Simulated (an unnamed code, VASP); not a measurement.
## One calculation of Co, two programs

```xyz
1
Lattice="2.2551 0.0000 0.0000 0.0000 2.2551 0.0000 0.0000 0.0000 2.2551" Properties=species:S:1:pos:R:3 pbc="T T T"
Co    0.0000    0.0000    0.0000
```

Alike in both runs: task single point; functional LDA; k mesh 16 × 16 × 16; occupations fermi-dirac, width 0.05 eV; collinear spin.

```csv
,VASP,unnamed code
version,VASP 6.6.1,unnamed code
potentials or method,"VASP PAW LDA potentials, release 64 (Co), cutoff 520 eV","plane waves (420 eV) with PAW, scalar-relativistic"
valence electrons in the cell,9,17
```

The unnamed code gave:

* pressure (GPa): 0.5
* net moment per atom (μB): 1.56
* size of the moment on the site where the two differ most (μB): 1.55

Question: What did VASP give for the same quantities?

Answer: Pressure (GPa): -1.1; net moment per atom (μB): 1.50; size of the moment on the site where the two differ most (μB): 1.49.

LDA's correlation is that of Perdew and Zunger in VASP and of Perdew and Wang (1992) in the unnamed code. Site moments also hang on the region over which each program counts them. VASP's potentials hold 9 valence electrons a cell and the unnamed code's 17, so a difference there can come from the potentials and not from the codes.

Time and hardware:

|  | VASP | unnamed code |
| --- | --- | --- |
| wall time | not given | 2.1 s |
| run on | 1 core | 2 threads |
| processor | Intel Xeon Platinum 8259CL (Skylake/Cascade Lake) | Arm Neoverse V2 |
| launch command | `mpirun -np 1 vasp_std > vasp.out` | not recorded |

Each run was timed once on a host shared with other jobs, which can slow it. A time includes anything else that the run computed. The unnamed code was a development build.
